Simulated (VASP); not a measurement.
# CsCdPO4 (P2_1) in VASP: electric field gradients with PBE+D3(BJ)

Aim: the electric field gradients of CsCdPO4 with PBE+D3(BJ).

Program: VASP 6.6.1. These are calculated values, not measurements. Logs are shortened: lines on timing, memory, paths and dates and some standing lists are left out, and cuts for length are marked.

## Step 1: The cell of the first run

It takes space group P2_1 (No. 4, monoclinic). The conventional cell has a = 9.059 Å, b = 5.641 Å, c = 9.463 Å, α = 90.00°, β = 90.24°, γ = 90.00°. Cs (site symmetry 1) has 18 O at 2.91 to 4.63 Å and 6 P at 3.65 to 4.30 Å and 6 Cd at 3.84 to 4.49 Å and 2 Cs at 4.29 Å within 4.7 Å. Cs (site symmetry 1) has 16 O at 3.07 to 4.44 Å and 6 P at 3.78 to 4.42 Å and 6 Cd at 3.85 to 4.41 Å and 2 Cs at 4.28 Å within 4.5 Å. Within 2.8 Å of Cd (site symmetry 1) lie 5 O at 2.14 to 2.54 Å. Cd (site symmetry 1) has 4 O at 2.14 to 2.17 Å within 2.8 Å. Within 2.1 Å of P (site symmetry 1) lie 4 O at 1.54 to 1.56 Å. P (site symmetry 1) has 4 O at 1.53 to 1.55 Å within 2.0 Å. O (site symmetry 1) has 1 P at 1.54 Å within 2.1 Å. O (site symmetry 1) has 1 P at 1.54 Å and 1 Cd at 2.16 Å within 2.2 Å.

## Step 2: Electric field gradients, PBE+D3(BJ)

Input file INCAR:

```
SYSTEM = CsCdPO4
  PREC = Accurate
  ENCUT = 520
  EDIFF = 1E-8
  ISMEAR = -1
  SIGMA = 0.02
  LREAL = Auto
  LASPH = .TRUE.
  NELM = 100
  ALGO = Normal
  ISIF = 2
  LWAVE = .FALSE.
  LCHARG = .FALSE.
  GGA = PE
  IVDW = 12
  LEFG = .TRUE.
  NBANDS = 120
  LUSENCCL = .FALSE.
```

Input file KPOINTS:

```
regular mesh
0
G
  3 4 3
  0 0 0
```

Input file POSCAR:

```
CsCdPO4
1.0
    9.0589000000      0.0000000000      0.0000000000
    0.0000000000      5.6406000000      0.0000000000
   -0.0403007454      0.0000000000      9.4633141874
Cs Cd P O
4 4 4 16
Direct
    0.1775300000      0.8859900000      0.0141300000
    0.8224700000      0.3859900000      0.9858700000
    0.3226600000      0.9272000000      0.5135700000
    0.6773400000      0.4272000000      0.4864300000
    0.0737400000      0.4384400000      0.3412800000
    0.9262600000      0.9384400000      0.6587200000
    0.5964100000      0.8780200000      0.1632700000
    0.4035900000      0.3780200000      0.8367300000
    0.6014000000      0.8789000000      0.8111000000
    0.3986000000      0.3789000000      0.1889000000
    0.9176000000      0.9023000000      0.3071000000
    0.0824000000      0.4023000000      0.6929000000
    0.9394000000      0.6853000000      0.2102000000
    0.0606000000      0.1853000000      0.7898000000
    0.4213000000      0.1147000000      0.2248000000
    0.5787000000      0.6147000000      0.7752000000
    0.6844000000      0.9028000000      0.9540000000
    0.3156000000      0.4028000000      0.0460000000
    0.4491000000      0.0058000000      0.8159000000
    0.5509000000      0.5058000000      0.1841000000
    0.9911000000      0.1196000000      0.2402000000
    0.0089000000      0.6196000000      0.7598000000
    0.9940000000      0.8322000000      0.4475000000
    0.0060000000      0.3322000000      0.5525000000
    0.7524000000      0.9476000000      0.3328000000
    0.2476000000      0.4476000000      0.6672000000
    0.6948000000      0.9909000000      0.6932000000
    0.3052000000      0.4909000000      0.3068000000
```

Potentials or basis: VASP PAW PBE potentials, release 64 (Cs_sv, Cd, P, O).

Run with:

```
cat potpaw_PBE.64/Cs_sv/POTCAR potpaw_PBE.64/Cd/POTCAR potpaw_PBE.64/P/POTCAR potpaw_PBE.64/O/POTCAR > POTCAR
mpirun -np 1 vasp_std > vasp.out
```

OUTCAR:

```text
SYSTEM = CsCdPO4
   PREC = Accurate
   ENCUT = 520
   EDIFF = 1E-8
   ISMEAR = -1
   LREAL = Auto
   LASPH = .TRUE.
   NELM = 100
   ISIF = 2
   GGA = PE
   IVDW = 12
 IVDW          = 12

 ion  position               nearest neighbor table
   1  0.178  0.886  0.014-
   2  0.822  0.386  0.986-
   3  0.323  0.927  0.514-
   4  0.677  0.427  0.486-
   5  0.074  0.438  0.341-  28 2.14  21 2.17  24 2.18  13 2.22  23 2.54  11 2.99  10 3.30  12 3.33
                            11 3.35
   6  0.926  0.938  0.659-  27 2.14  22 2.17  23 2.18  14 2.22  24 2.54  12 2.99   9 3.30  11 3.33
                            12 3.35
   7  0.596  0.878  0.163-  17 2.14  20 2.15  15 2.16  25 2.17  11 3.21   9 3.33  10 3.35  10 3.35
[... 11 lines left out ...]
  13  0.939  0.685  0.210-  11 1.54   5 2.22
  14  0.061  0.185  0.790-  12 1.54   6 2.22
  15  0.421  0.115  0.225-  10 1.54   7 2.16
  16  0.579  0.615  0.775-   9 1.54   8 2.16
  17  0.684  0.903  0.954-   9 1.55   7 2.14
  18  0.316  0.403  0.046-  10 1.55   8 2.14
  19  0.449  0.006  0.816-   9 1.56   8 2.15
  20  0.551  0.506  0.184-  10 1.56   7 2.15
  21  0.991  0.120  0.240-  11 1.53   5 2.17
  22  0.009  0.620  0.760-  12 1.53   6 2.17
  23  0.994  0.832  0.447-  11 1.55   6 2.18   5 2.54
  24  0.006  0.332  0.553-  12 1.55   5 2.18   6 2.54
  25  0.752  0.948  0.333-  11 1.54   7 2.17
  26  0.248  0.448  0.667-  12 1.54   8 2.17
  27  0.695  0.991  0.693-   9 1.54   6 2.14
  28  0.305  0.491  0.307-  10 1.54   5 2.14

  LATTYP: Found a simple monoclinic cell.
 ALAT       =     9.0589000000
 B/A-ratio  =     0.6226583802
 C/A-ratio  =     1.0446522205
 COS(beta)  =    -0.0042585905

  Lattice vectors:

 A1 = (   9.0589000000,   0.0000000000,   0.0000000000)
 A2 = (   0.0000000000,   5.6406000000,   0.0000000000)
 A3 = (  -0.0403007454,   0.0000000000,   9.4633141874)

Analysis of symmetry for initial positions (statically):
=====================================================================
 Subroutine PRICEL returns:
 Original cell was already a primitive cell.

 Routine SETGRP: Setting up the symmetry group for a
 simple monoclinic supercell.

 Subroutine GETGRP returns: Found  2 space group operations
 (whereof  1 operations were pure point group operations)
 out of a pool of  4 trial point group operations.

The static configuration has the point symmetry C_1 .
 The point group associated with its full space group is C_2 .

Analysis of symmetry for dynamics (positions and initial velocities):
=====================================================================
 Subroutine PRICEL returns:
 Original cell was already a primitive cell.

 Routine SETGRP: Setting up the symmetry group for a
 simple monoclinic supercell.

 Subroutine GETGRP returns: Found  2 space group operations
 (whereof  1 operations were pure point group operations)
 out of a pool of  4 trial point group operations.

The dynamic configuration has the point symmetry C_1 .
 The point group associated with its full space group is C_2 .

 Subroutine INISYM returns: Found  2 space group operations
 (whereof  1 operations are pure point group operations),
 and found     1 'primitive' translations

----------------------------------------------------------------------------------------

                                     Primitive cell

  volume of cell :     483.5529

  direct lattice vectors                    reciprocal lattice vectors
     9.058900000  0.000000000  0.000000000     0.110388679 -0.000000000  0.000470104
     0.000000000  5.640600000  0.000000000     0.000000000  0.177286104 -0.000000000
    -0.040300745  0.000000000  9.463314187     0.000000000  0.000000000  0.105671225

  length of vectors
     9.058900000  5.640600000  9.463400000     0.110389680  0.177286104  0.105671225
[... 124 lines left out ...]
   LREAL  =      T    real-space projection
   EDIFFG = 0.1E-06   stopping-criterion for IOM
   NSW    =      0    number of steps for IOM
   IBRION =     -1    ionic relax: 0-MD 1-quasi-New 2-CG
   NFREE  =      0    steps in history (QN), initial steepest desc. (CG)
   ISIF   =      2    stress and relaxation
   ISYM   =      2    0-nonsym 1-usesym 2-fastsym
   POTIM  = 0.5000    time-step for ionic-motion
   TEBEG  =    0.0;   TEEND  =   0.0 temperature during run
   PSTRESS=    0.0 pullay stress
   NELECT =     200.0000    total number of electrons
   NUPDOWN=      -1.0000    fix difference up-down
   EMIN   =  10.00;   EMAX   =-10.00  energy-range for DOS
   EFERMI =   0.00;   METHOD = LEGACY
   ISMEAR =    -1;   SIGMA  =   0.02  broadening in eV -4-tet -1-fermi 0-gaus
   EFERMI_NEDOS =   21; number of points for ismear=-14 and -15
   IALGO  =     38    algorithm
   IMIX   =      4    mixing-type and parameters
     AMIX     =   0.40;   BMIX     =  1.00
     AMIX_MAG =   1.60;   BMIX_MAG =  1.00
  volume/ion in A,a.u.               =      17.27       116.54
  Fermi-wavevector in a.u.,A,eV,Ry     =   1.219748  2.304990 20.242550  1.487785
  Thomas-Fermi vector in A             =   2.354989
   LORBIT       =      0    0 simple, 1 ext, 2 COOP (PROOUT), +10 PAW based schemes
   GGA     = PE    functional components
   LHFCALC =     F    Hartree Fock is set to
   AEXX    =    0.0000 exact exchange contribution
   IVDW    =    12    specifies the selected vdW correction
   LEPSILON=     F    determine dielectric tensor
   LRPA    =     F    only Hartree local field effects (RPA)
 non-spin polarized calculation
  energy-cutoff  :      520.00
  volume of cell :      483.55
 maximum number of plane-waves:     13059
 NGX is ok and might be reduce to    70

 number of electron     200.0000039 magnetization

 Free energy of the ion-electron system (eV)
  ---------------------------------------------------
  ext. energy  EPLUGINS =         0.00000000
  ---------------------------------------------------
  free energy    TOTEN  =      -163.04816378 eV

  energy without entropy =     -163.04816378  energy(sigma->0) =     -163.04816378

 E-fermi :   1.2707     XC(G=0):  -9.2390

 val. band max:        0.7567376185   @ k =  -0.3333   0.0000   0.3333
 cond. band min:       3.9105214864   @ k =   0.0000   0.0000   0.0000
 fundamental gap:      3.1537838679
 Fermi energy:         1.2707141016

 k-point     1 :       0.0000    0.0000    0.0000
  band No.  band energies     occupation
      1     -19.5825      2.00000
      2     -19.4674      2.00000
      3     -19.4580      2.00000
      4     -19.4343      2.00000
      5     -18.7856      2.00000
      6     -18.7820      2.00000
[... 1714 lines left out ...]
    111       7.8614      0.00000
    112       7.8614      0.00000
 [bands above 112 left out]

------------------------ aborting loop because EDIFF is reached ----------------------------------------

 Edisp (eV)   -5.02242

 E8    (eV) :    -2.1435

  FORCE on cell =-STRESS in cart. coord.  units (eV):
  Direction    XX          YY          ZZ          XY          YZ          ZX
  --------------------------------------------------------------------------------------
  -------------------------------------------------------------------------------------
  Total      10.09564    12.04587    11.54957     0.00000     0.00000    -0.62713
  in kB      33.45033    39.91210    38.26771     0.00000     0.00000    -2.07790
  external pressure =       37.21 kB  Pullay stress =        0.00 kB

 VOLUME and BASIS-vectors are now :
 -----------------------------------------------------------------------------
  energy-cutoff  :      520.00
  volume of cell :      483.55
      direct lattice vectors                 reciprocal lattice vectors
     9.058900000  0.000000000  0.000000000     0.110388679 -0.000000000  0.000470104
     0.000000000  5.640600000  0.000000000     0.000000000  0.177286104 -0.000000000
    -0.040300745  0.000000000  9.463314187     0.000000000  0.000000000  0.105671225

 POSITION                                       TOTAL-FORCE (eV/Angst)
 -----------------------------------------------------------------------------------
      1.60766      4.99752      0.13372        -0.007804     -0.001301     -0.007583
      7.41094      2.17722      9.32960         0.007804     -0.001301      0.007583
      2.90225      5.22996      4.86007        -0.002761      0.003139     -0.001671
      6.11635      2.40966      4.60324         0.002761      0.003139      0.001671
      0.65425      2.47306      3.22964        -0.028504      0.032636      0.064802
      8.36435      5.29336      6.23367         0.028504      0.032636     -0.064802
[... 20 lines left out ...]
      6.26619      5.58927      6.55997         0.039374      0.478333     -0.500602
      2.75241      2.76897      2.90334        -0.039374      0.478333      0.500602
 -----------------------------------------------------------------------------------
    total drift:                                0.000000     -0.006191     -0.000007

  FREE ENERGIE OF THE ION-ELECTRON SYSTEM (eV)
  ---------------------------------------------------
  free  energy   TOTEN  =      -168.0705818450 eV

  energy  without entropy=     -168.0705818450  energy(sigma->0) =     -168.07058184

 Electric field gradients (V/A^2)
---------------------------------------------------------------------
 ion       V_xx      V_yy      V_zz      V_xy      V_xz      V_yz
---------------------------------------------------------------------
   1      39.775   -26.538   -13.238     1.544    16.662    23.709
   2      39.775   -26.538   -13.238    -1.544    16.662   -23.709
   3      68.554    -1.161   -67.393   -26.462   -18.048     3.659
   4      68.554    -1.161   -67.393    26.462   -18.048    -3.659
   5     -16.775    10.995     5.780   -18.464     5.758    24.730
   6     -16.775    10.995     5.780    18.464     5.758   -24.730
[... 20 lines left out ...]
  27      34.065   -40.113     6.048    16.419   -56.412   -38.356
  28      34.065   -40.113     6.048   -16.419   -56.412    38.356
---------------------------------------------------------------------

 Electric field gradients after diagonalization (V/A^2)
 (convention: |V_zz| > |V_xx| > |V_yy|)
----------------------------------------------------------------------
 ion       V_xx      V_yy      V_zz     asymmetry (V_yy - V_xx)/ V_zz
----------------------------------------------------------------------
   1     -45.472    -0.113    45.586       0.995
   2     -45.472    -0.113    45.586       0.995
   3     -69.749    -9.982    79.730       0.750
   4     -69.749    -9.982    79.730       0.750
   5     -34.007    -1.331    35.338       0.925
   6     -34.007    -1.331    35.338       0.925
[... 20 lines left out ...]
  27     -64.662   -24.151    88.813       0.456
  28     -64.662   -24.151    88.813       0.456
----------------------------------------------------------------------

           NMR quadrupolar parameters

 Cq : quadrupolar parameter    Cq=e*Q*V_zz/h
 eta: asymmetry parameters     (V_yy - V_xx)/ V_zz
 Q  : nuclear electric quadrupole moment in mb (millibarn)
----------------------------------------------------------------------
 ion       Cq(MHz)       eta       Q (mb)
----------------------------------------------------------------------
   1       0.110       0.995       1.000
   2       0.110       0.995       1.000
   3       0.193       0.750       1.000
   4       0.193       0.750       1.000
   5       0.085       0.925       1.000
   6       0.085       0.925       1.000
[... 20 lines left out ...]
  27       0.215       0.456       1.000
  28       0.215       0.456       1.000
----------------------------------------------------------------------
```

Wall time 2.2 min (1 × NVIDIA H100 80GB with 1 thread of Intel Xeon 8481C, shared host); peak memory 1.6 GiB.

What came out:

* Free energy: -168.0706 eV
* Pressure: 3.7 GPa
* Largest force: 0.757 eV/Å
* Band gap on the k mesh: 3.15 eV (least direct gap 3.18 eV)
* Largest electric field gradient by atom: Cs +45.6, +79.7 (each value once); Cd +35.3, +43.5 (each value once); P +4.5, +10.7 (each value once); O +75.9, +90.5, +92.4, +90.9, +87.7, +78.8, +81.8, +88.8 (each value once) V/Å²
* Dispersion energy per atom: -0.179 eV

Forces on the atoms (eV/Å):
```
Cs  -0.008 -0.001 -0.008
Cs   0.008 -0.001  0.008
Cs  -0.003  0.003 -0.002
Cs   0.003  0.003  0.002
Cd  -0.029  0.033  0.065
Cd   0.029  0.033 -0.065
Cd  -0.081  0.186 -0.030
Cd   0.081  0.186  0.030
P   -0.242  0.188  0.318
P    0.242  0.188 -0.318
P    0.099 -0.020 -0.137
P   -0.099 -0.020  0.137
O   -0.077 -0.388 -0.645
O    0.077 -0.388  0.645
O   -0.006 -0.532  0.196
O    0.006 -0.532 -0.196
O    0.239  0.119 -0.068
O   -0.239  0.119  0.068
O    0.003 -0.437 -0.004
O   -0.003 -0.437  0.004
O    0.145  0.285 -0.473
O   -0.145  0.285  0.473
O    0.431 -0.141  0.603
O   -0.431 -0.141 -0.603
O   -0.614  0.228  0.377
O    0.614  0.228 -0.377
O    0.039  0.478 -0.501
O   -0.039  0.478  0.501
```

Levels at points of the mesh, in eV from the valence-band top:
```tsv
k point	band 96	band 97	band 98	band 99	band 100	band 101	band 102	band 103	band 104	band 105
(0.00, 0.00, 0.00)	-0.33	-0.33	-0.22	-0.21	-0.03	3.15	4.77	4.80	5.15	6.22
(0.00, 0.50, 0.00)	-0.48	-0.37	-0.37	-0.24	-0.24	4.66	4.66	5.25	5.25	6.13
```

Electric field gradients, principal values (V/Å²):
| atom | least | middle | greatest (by size) |
| --- | --- | --- | --- |
| 1 Cs | -0.113 | -45.472 | 45.586 |
| 2 Cs | -0.113 | -45.472 | 45.586 |
| 3 Cs | -9.982 | -69.749 | 79.730 |
| 4 Cs | -9.982 | -69.749 | 79.730 |
| 5 Cd | -1.331 | -34.007 | 35.338 |
| 6 Cd | -1.331 | -34.007 | 35.338 |
| 7 Cd | -0.057 | -43.455 | 43.511 |
| 8 Cd | -0.057 | -43.455 | 43.511 |
| 9 P | -1.065 | -3.395 | 4.460 |
| 10 P | -1.065 | -3.395 | 4.460 |
| 11 P | -2.972 | -7.706 | 10.678 |
| 12 P | -2.972 | -7.706 | 10.678 |
| 13 O | -17.609 | -58.265 | 75.874 |
| 14 O | -17.609 | -58.265 | 75.874 |
| 15 O | -26.239 | -64.272 | 90.512 |
| 16 O | -26.239 | -64.272 | 90.512 |
| 17 O | -25.223 | -67.172 | 92.395 |
| 18 O | -25.223 | -67.172 | 92.395 |
| 19 O | -25.974 | -64.879 | 90.853 |
| 20 O | -25.974 | -64.879 | 90.853 |
| 21 O | -26.949 | -60.743 | 87.692 |
| 22 O | -26.949 | -60.743 | 87.692 |
| 23 O | -11.618 | -67.223 | 78.841 |
| 24 O | -11.618 | -67.223 | 78.841 |
| 25 O | -15.546 | -66.216 | 81.761 |
| 26 O | -15.546 | -66.216 | 81.761 |
| 27 O | -24.151 | -64.662 | 88.813 |
| 28 O | -24.151 | -64.662 | 88.813 |

Caveat: the cell stands under pressure; without QUAD_EFG the Cq values of the log hold for a quadrupole moment of 1 mb, not for the nuclei; spin-orbit coupling is left out, which moves the levels of the heavy elements.
